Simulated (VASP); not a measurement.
## TiTe: single point with LDA+U

Crystal: TiTe.

```
CELL_PARAMETERS angstrom
0.00000 3.05007 3.05007
3.05007 0.00000 3.05007
3.05007 3.05007 0.00000
ATOMIC_POSITIONS crystal
Ti 0.50000 0.50000 0.50000
Te 0.00000 0.00000 0.00000
```

```
Program             : VASP 6.6.1
Task                : single point
Functional          : LDA
Potentials or basis : VASP PAW LDA potentials, release 64 (Ti_sv, Te)
Cutoff              : 500 eV
k mesh              : 5 × 5 × 5
Occupations         : gaussian, width 0.05 eV
Spin                : collinear spin
Starting moments    : [1.0, 0.0] μB
Fixed moment        : 1 μB
Hubbard terms       : Ti d U = 7.0 eV
```

```json
{
  "Pressure": "-9.7 GPa",
  "Net moment": "1.00 μB per cell",
  "Site moments": "Ti +1.01; Te -0.07 μB",
  "Valence electrons inside the program's atomic spheres": "Ti 9.89; Te 3.44"
}
```

Eigenvalues of the final occupation matrices:
```csv
site,spin,trace,eigenvalues
site 1 d,1,1.37,0.08 0.08 0.41 0.41 0.41
site 1 d,2,0.35,0.06 0.06 0.07 0.07 0.07
```

Wall time 28 s on 1 thread of Intel(R) Xeon(R) Processor (Emerald Rapids), with other jobs on the host, peak memory 0.17 GiB.

Caveat: the cell stands under tension; spin-orbit coupling is left out, which moves the levels of the heavy elements; the total moment is fixed, so each spin has its own Fermi level and the state may be an excited one; the U is typed as a test and isn't derived for this compound.
